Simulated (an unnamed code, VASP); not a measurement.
**InSe in VASP and in the unnamed code**

File INCAR:

```
SYSTEM = InSe
ALGO = Normal
DIPOL = 0.5 0.5 0.342
EDIFF = 1E-6
ENCUT = 400
GGA = PS
GGA_COMPAT = .FALSE.
IDIPOL = 3
ISIF = 2
ISMEAR = 0
IVDW = 12
LASPH = .TRUE.
LCHARG = .FALSE.
LDIPOL = .TRUE.
LREAL = .FALSE.
LWAVE = .FALSE.
NBANDS = 27
NELM = 120
NELMDL = -8
PREC = Accurate
SIGMA = 0.04
```

Contents of KPOINTS:

```
k-points
0
G
  12 12 1
  0 0 0
```

POSCAR

```
InSe
1.0
    3.9636347986      0.0000000000      0.0000000000
   -1.9818173993      3.4326084269      0.0000000000
    0.0000000000      0.0000000000     30.3100000000
Se In
2 2
Direct
    0.6666666667      0.3333333333      0.2535519725
    0.6666666667      0.3333333333      0.4295090679
    0.3333333333      0.6666666667      0.2961937402
    0.3333333333      0.6666666667      0.3870043487
```

Input for the unnamed code:

```yaml
crystal:
  lattice:
    - [3.9636347986, 0.0, 0.0]
    - [-1.9818173993, 3.4326084269, 0.0]
    - [0.0, 0.0, 30.31]
  atoms:
    - { symbol: Se, position: [0.6666666667, 0.3333333333, 0.2535519725] }
    - { symbol: In, position: [0.3333333333, 0.6666666667, 0.2961937402] }
    - { symbol: In, position: [0.3333333333, 0.6666666667, 0.3870043487] }
    - { symbol: Se, position: [0.6666666667, 0.3333333333, 0.4295090679] }
basis:
  ecutwfc: 420
kpoints:
  mp_grid: { grid: [12, 12, 1] }
hamiltonian:
  xc: pbesol
  dispersion: d3bj
  pseudopotentials: { kind: paw, paw: { folder: soft_1 } }
scf:
  occupations: { method: gaussian, width: 0.04 }
  n_extra_bands: 7
  max_iter: 160
output:
  forces: true
  eigenvalues: true
  write_density: true
  write_potential: true
  elf: true
  volumetric_format: npy
efield:
  axis: 3
  dipole_correction: true
```

Alike in both runs: task single point; functional PBEsol; dispersion D3(BJ); k mesh 12 × 12 × 1; occupations gaussian, width 0.04 eV; no spin polarisation.

```csv
,VASP,unnamed code
version,VASP 6.6.1,unnamed code
potentials or method,"VASP PAW PBE potentials, release 64 (Se, In_d), cutoff 400 eV","scalar-relativistic, plane waves, PAW"
valence electrons in the cell,38,58
```

|  | VASP | unnamed code | unnamed code less VASP |
| --- | --- | --- | --- |
| gap on the k mesh at the Fermi level (eV) | 1.77 | 1.78 | +0.009 |
| least direct gap on the mesh (eV) | 1.85 | 1.86 | +0.008 |
| rms of the force components (eV/Å) | 0.021 | 0.012 | -0.0092 |

VASP's potentials were made for PBE, not for PBEsol, and the unnamed code warns of the same on its side. VASP's potentials hold 38 valence electrons a cell and the unnamed code's 58, so a difference there can come from the potentials and not from the codes. The unnamed code's warnings: xc potential rough in thin density.

How long it took:

|  | VASP | unnamed code |
| --- | --- | --- |
| wall time | not given | 10 s |
| run on | 1 core | 2 threads |
| processor | Intel Xeon 8259CL | Intel Xeon 6975P-C (Granite Rapids) |
| launch command | `mpirun -np 1 vasp_std > vasp.out` | `dft run input.yaml --threads 2 --pin off --max-ram 5120MiB --backend cpu --events-out ev --progress --plain --runs-dir out` |

Each run was timed once on a shared host, so it is rough. A time includes anything else that the run computed. The unnamed code was a development build.
